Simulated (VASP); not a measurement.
Runs of VASP 6.6.1 on As. The structure is that of space group I4_1/amd (No. 141), or close to it. The cells are those of the table. 

| task | cell | cutoff (eV) | gap on the mesh (eV) | pressure (GPa) |
| --- | --- | --- | --- | --- |
| single point | a = 3.411 Å, angles 97.0, 97.0, 139.1°, 2 atoms | 520 | none | 119.9 |
| relaxation of shape and atoms at fixed volume | relaxed from a = 3.405 Å, angles 97.1, 97.1, 138.8°, 2 atoms | 600 | none | 119.9 |
| relaxation of shape and atoms at fixed volume | relaxed from a = 2.975 Å, angles 97.1, 97.1, 138.8°, 2 atoms | 600 | none | 511.2 |
| single point | a = 3.755 Å, angles 97.0, 97.0, 139.1°, 2 atoms | 520 | none | 28.7 |
| single point | a = 2.971 Å, angles 97.2, 97.2, 138.6°, 2 atoms | 520 | none | (a) |
| single point | a = 3.594 Å, angles 97.0, 97.0, 139.2°, 2 atoms | 520 | none | 61.0 |
| single point | a = 3.205 Å, angles 97.1, 97.1, 138.8°, 2 atoms | 520 | none | 237.3 |
| relaxation of shape and atoms at fixed volume | relaxed from a = 3.204 Å, angles 97.1, 97.1, 138.8°, 2 atoms | 600 | none | 237.3 |

Alike in all rows: level PBE; potentials or basis VASP PAW PBE potentials, release 64 (As); no spin polarisation; k mesh 17 × 17 × 17; smearing fermi-dirac 0.1 eV.

Q: Fill in the values left out.

A: (a) 511.3.

Caveats: the cell stands under pressure (at least some runs).

A k mesh can miss the band edges, and the runs leave out spin-orbit coupling on As.

A gap of «none» marks levels without a gap at the run's occupations.

Wall-clock times with 2 atoms in the input: PBE single point (5 runs), 24 to 57 s each; PBE cell relaxation (3 runs), 45 to 78 s each. They ran on one MPI rank of Intel Xeon 6975P-C (Granite Rapids). Launch command: `mpirun -np 1 vasp_std > vasp.out`. Each time covers all that its run computed. The hosts were shared with other jobs.
